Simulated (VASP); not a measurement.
# La2O3 (P-3m1) in VASP: vibrations by perturbation theory with PBE

Aim: the vibrations by perturbation theory of La2O3 with PBE.

Everything below comes from runs of VASP 6.6.1. Logs are shortened: lines on timing, memory, paths and dates and some standing lists are left out, and cuts for length are marked.

### 1 The cell of the first run

Symmetry: P-3m1, No. 164, trigonal system. The conventional cell has a = 3.931 Å, b = 3.931 Å, c = 6.112 Å, α = 90.00°, β = 90.00°, γ = 120.00°. La (site symmetry 3m) has 7 O at 2.36 to 2.72 Å within 3.1 Å. Within 3.6 Å of O (site symmetry -3m) lie 6 La at 2.72 Å and 6 O at 3.14 Å. Within 3.2 Å of O (site symmetry 3m) lie 4 La at 2.36 to 2.44 Å and 6 O at 2.89 to 3.14 Å.

### 2 Vibrations by perturbation theory, PBE

File INCAR:

```
ALGO = Normal ; EDIFF = 1E-8
ENCUT = 520 ; GGA = PE
IBRION = 8 ; ISIF = 2
ISMEAR = 0 ; LASPH = True
LCHARG = False ; LEPSILON = True
LREAL = False ; LWAVE = False
NELM = 100 ; NSW = 1
PREC = Accurate ; SIGMA = 0.01
```

File KPOINTS:

```
k-points
0
Gamma
  8 8 4
```

File POSCAR:

```
La2O3
1.0
    3.9307778780      0.0000000000      0.0000000000
   -1.9653889390      3.4041534990      0.0000000000
    0.0000000000      0.0000000000      6.1119535200
La O
2 3
Direct
    0.3333333333      0.6666666667      0.2462356800
    0.6666666667      0.3333333333      0.7537643200
    0.0000000000      0.0000000000      0.0000000000
    0.3333333333      0.6666666667      0.6458906500
    0.6666666667      0.3333333333      0.3541093500
```

Potentials or basis: VASP PAW PBE potentials, release 64 (La, O).

Started as:

```sh
cat potpaw_PBE.64/La/POTCAR potpaw_PBE.64/O/POTCAR > POTCAR
mpirun -np 1 vasp_std > vasp.out
```

OUTCAR:

```text
EDIFF = 1E-8
   ENCUT = 520
   GGA = PE
   IBRION = 8
   ISIF = 2
   ISMEAR = 0
   LASPH = True
   LEPSILON = True
   LREAL = False
   NELM = 100
   NSW = 1
   PREC = Accurate

 ion  position               nearest neighbor table
   1  0.333  0.667  0.246-   5 2.36   5 2.36   5 2.36   4 2.44   3 2.72   3 2.72   3 2.72
   2  0.667  0.333  0.754-   4 2.36   4 2.36   4 2.36   5 2.44   3 2.72   3 2.72   3 2.72
   3  0.000  0.000  0.000-   1 2.72   2 2.72   2 2.72   1 2.72   2 2.72   1 2.72
   4  0.333  0.667  0.646-   2 2.36   2 2.36   2 2.36   1 2.44
   5  0.667  0.333  0.354-   1 2.36   1 2.36   1 2.36   2 2.44

  LATTYP: Found a hexagonal cell.
 ALAT       =     3.9307778780
 C/A-ratio  =     1.5548966921

  Lattice vectors:

 A1 = (   3.9307778780,   0.0000000000,   0.0000000000)
 A2 = (  -1.9653889390,   3.4041534990,   0.0000000000)
 A3 = (   0.0000000000,   0.0000000000,   6.1119535200)

Analysis of symmetry for initial positions (statically):
=====================================================================
 Subroutine PRICEL returns:
 Original cell was already a primitive cell.

 Routine SETGRP: Setting up the symmetry group for a
 hexagonal supercell.

 Subroutine GETGRP returns: Found 12 space group operations
 (whereof 12 operations were pure point group operations)
 out of a pool of 24 trial point group operations.

The static configuration has the point symmetry D_3d.

Analysis of symmetry for dynamics (positions and initial velocities):
[... 958 lines left out ...]
  x     0.00000     0.00000     0.00000     5.49166     0.00000    -1.74422
  y     5.49166    -5.49166     0.00000     0.00000    -1.57995     0.00000
  z    -2.53239    -2.53239     1.70247     0.00000     0.00000     0.00000

 SECOND DERIVATIVES (NOT SYMMETRIZED)
 ------------------------------------
               1X          1Y          1Z          2X          2Y          2Z          3X          3Y          3Z          4X          4Y          4Z          5X          5Y          5Z
  1X    -5.848153    0.000000    0.000000    0.795667    0.000000    0.000000   -0.026837    0.000000    0.000000    0.812207    0.000000    0.000000    4.267117    0.000000    0.000000
  1Y     0.000000   -5.848153    0.000000   -0.000000    0.795667    0.000000    0.000000   -0.026837    0.000000    0.000000    0.812207    0.000000    0.000000    4.267117    0.000000
  1Z     0.000000   -0.000000  -12.314817    0.000000    0.000000    8.800202    0.000000    0.000000   -0.417468   -0.000000   -0.000000   -0.260490    0.000000   -0.000000    4.192573
  2X     0.795667    0.000000    0.000000   -5.848153    0.000000    0.000000   -0.026837    0.000000    0.000000    4.267117    0.000000    0.000000    0.812207    0.000000    0.000000
  2Y    -0.000000    0.795667    0.000000    0.000000   -5.848153    0.000000    0.000000   -0.026837    0.000000    0.000000    4.267117    0.000000    0.000000    0.812207    0.000000
  2Z     0.000000    0.000000    8.800202    0.000000   -0.000000  -12.314817    0.000000    0.000000   -0.417468    0.000000   -0.000000    4.192573   -0.000000   -0.000000   -0.260490
  3X    -0.050158    0.000000    0.000000   -0.050158    0.000000    0.000000   -2.305679    0.000000    0.000000    1.202998    0.000000    0.000000    1.202998    0.000000    0.000000
  3Y     0.000000   -0.050158    0.000000    0.000000   -0.050158    0.000000    0.000000   -2.305679    0.000000    0.000000    1.202998    0.000000    0.000000    1.202998    0.000000
  3Z    -0.000000    0.000000   -0.425370    0.000000    0.000000   -0.425370    0.000000    0.000000   -5.570672    0.000000    0.000000    3.210706    0.000000    0.000000    3.210706
  4X     0.820145    0.000000    0.000000    4.195222    0.000000    0.000000    1.199336    0.000000    0.000000   -7.385100    0.000000    0.000000    1.170396    0.000000    0.000000
  4Y     0.000000    0.820145    0.000000    0.000000    4.195222    0.000000    0.000000    1.199336    0.000000    0.000000   -7.385100    0.000000    0.000000    1.170396    0.000000
  4Z    -0.000000    0.000000   -0.261217    0.000000   -0.000000    4.193258    0.000000    0.000000    3.205801    0.000000    0.000000   -7.771066    0.000000    0.000000    0.633224
  5X     4.195222    0.000000    0.000000    0.820145    0.000000    0.000000    1.199336    0.000000    0.000000    1.170396    0.000000    0.000000   -7.385100    0.000000    0.000000
  5Y     0.000000    4.195222    0.000000    0.000000    0.820145    0.000000    0.000000    1.199336    0.000000    0.000000    1.170396    0.000000    0.000000   -7.385100    0.000000
  5Z     0.000000   -0.000000    4.193258   -0.000000    0.000000   -0.261217    0.000000    0.000000    3.205801    0.000000    0.000000    0.633224    0.000000    0.000000   -7.771066

 Eigenvectors and eigenvalues of the dynamical matrix
 ----------------------------------------------------

   1 f  =   13.011428 THz    81.753214 2PiTHz  434.014523 cm-1    53.810918 meV
             X         Y         Z           dx          dy          dz
     -0.000000  2.269436  1.504981     0.000000    0.000000   -0.076157
      1.965389  1.134718  4.606972    -0.000000   -0.000000   -0.076157
      0.000000  0.000000  0.000000     0.000000    0.000000   -0.634143
     -0.000000  2.269436  3.947654     0.000000    0.000000    0.541416
      1.965389  1.134718  2.164300    -0.000000   -0.000000    0.541416
[... 105 lines left out ...]
  15 f/i=    0.026643 THz     0.167401 2PiTHz    0.888706 cm-1     0.110185 meV
             X         Y         Z           dx          dy          dz
     -0.000000  2.269436  1.504981     0.476241   -0.445017    0.000000
      1.965389  1.134718  4.606972     0.476241   -0.445017    0.000000
      0.000000  0.000000  0.000000     0.164502   -0.153717    0.000000
     -0.000000  2.269436  3.947654     0.163068   -0.152376    0.000000
      1.965389  1.134718  2.164300     0.163068   -0.152376    0.000000

--------------------------------------------------------------------------------------------------------

 MACROSCOPIC STATIC DIELECTRIC TENSOR IONIC CONTRIBUTION
 ------------------------------------------------------
          22.994353     0.000000    -0.000000
           0.000000    22.994353     0.000000
          -0.000000     0.000000    23.484525
 ------------------------------------------------------

 ELASTIC MODULI CONTR FROM IONIC RELAXATION (kBar)
 Direction    XX          YY          ZZ          XY          YZ          ZX
 --------------------------------------------------------------------------------
 XX        -406.7632    238.0006    -91.5954      0.0000    190.4113      0.0000
 YY         238.0006   -406.7632    -91.5954     -0.0000   -190.4113     -0.0000
 ZZ         -91.5954    -91.5954   -242.4912     -0.0000      0.0000      0.0000
 XY           0.0000     -0.0000     -0.0000   -322.3819     -0.0000    196.2217
 YZ         190.4113   -190.4113      0.0000     -0.0000   -134.6393     -0.0000
 ZX           0.0000     -0.0000      0.0000    196.2217     -0.0000   -139.9015
 --------------------------------------------------------------------------------

 PIEZOELECTRIC TENSOR IONIC CONTR  for field in x, y, z        (C/m^2)
          XX          YY          ZZ          XY          YZ          ZX
  --------------------------------------------------------------------------------
  x     0.00000    -0.00000    -0.00000     0.00000    -0.00000    -0.00000
  y    -0.00000     0.00000    -0.00000     0.00000     0.00000    -0.00000
  z    -0.00000    -0.00000     0.00000    -0.00000     0.00000     0.00000
```

OSZICAR:

```text
N       E                     dE             d eps       ncg     rms          rms(c)
DAV:   1     0.474363195101E+03    0.47436E+03   -0.15839E+04  1720   0.256E+03
DAV:   2     0.927012651860E+02   -0.38166E+03   -0.37616E+03  2448   0.408E+02
DAV:   3    -0.279942040182E+02   -0.12070E+03   -0.11819E+03  3128   0.219E+02
DAV:   4    -0.464623841527E+02   -0.18468E+02   -0.18460E+02  2944   0.918E+01
[... 496 lines left out ...]
RMM:  19    -0.378080516847E+00   -0.25364E-07   -0.77665E-08  4303   0.636E-04    0.957E-06
RMM:  20    -0.378080530338E+00   -0.13490E-07   -0.52452E-08  4304   0.567E-04    0.120E-05
RMM:  21    -0.378080544712E+00   -0.14375E-07   -0.76389E-08  4276   0.526E-04    0.128E-05
RMM:  22    -0.378080555693E+00   -0.10981E-07   -0.58580E-08  4206   0.502E-04    0.948E-06
RMM:  23    -0.378080559699E+00   -0.40065E-08   -0.74789E-08  4259   0.480E-04    0.930E-06
 Linear response finished
```

stdout:

```text
POSCAR found type information on POSCAR LaO
 POSCAR found :  2 types and       5 ions
 scaLAPACK will be used
 LDA part: xc-table for (Slater+PW92), standard interpolation
 POSCAR, INCAR and KPOINTS ok, starting setup
 FFT: planning ... GRIDC
 FFT: planning ... GRID_SOFT
 FFT: planning ... GRID
 WAVECAR not read
[... 40 lines left out ...]
 first order change of Fermi-energy   0.11617E-02
 force on displaced ion       3 direction 3 :  -0.000   0.000  -5.571
 Born effective charge ion    3 direction 3 :   0.000   0.000  -2.583
 Linear response progress:
 first order change of Fermi-energy   0.11713E-01
 force on displaced ion       4 direction 1 :  -7.385  -0.003  -0.001
 Born effective charge ion    4 direction 1 :  -2.858  -0.000  -0.000
 Linear response progress:
 first order change of Fermi-energy  -0.89564E-01
 force on displaced ion       4 direction 3 :   0.000  -0.000  -7.771
 Born effective charge ion    4 direction 3 :   0.000  -0.000  -2.542
 Born effective charges drift removed
 Linear response finished
```

It took 78 min on 1 thread of Intel Xeon Platinum 8375C at 2.90GHz (Ice Lake), shared host; peak memory 0.82 GiB.

Results:

```yaml
Electronic_dielectric_tensor_diagonal: 4.81, 4.81, 4.71
Born_charges_mean_of_the_diagonal: La +4.09; O -2.67, -2.75 (each value once) e
Highest_phonon_frequency_at_Γ_LO-TO_splitting_left_out: 434 cm⁻¹
```

Phonon frequencies in cm⁻¹ (negative: imaginary):
```csv
q point,frequencies
"(0.000, 0.000, 0.000)",-1 -1 0 101 101 178 178 186 188 351 351 385 385 386 434
```

Electronic dielectric tensor:
```
4.81 0.00 0.00
0.00 4.81 0.00
0.00 0.00 4.71
```

Born effective charge tensors (e):
atom 1, La
```
4.21 0.00 0.00
0.00 4.21 0.00
0.00 0.00 3.83
```
atom 2, La
```
4.21 0.00 0.00
0.00 4.21 0.00
0.00 0.00 3.83
```
atom 3, O
```
-2.71  0.00  0.00
 0.00 -2.71  0.00
 0.00  0.00 -2.58
```
atom 4, O
```
-2.86  0.00  0.00
 0.00 -2.86  0.00
 0.00  0.00 -2.54
```
atom 5, O
```
-2.86  0.00  0.00
 0.00 -2.86  0.00
 0.00  0.00 -2.54
```

Caveat: the cell stands under pressure or tension, which shifts response properties; spin-orbit coupling is left out, which moves the levels of the heavy elements.
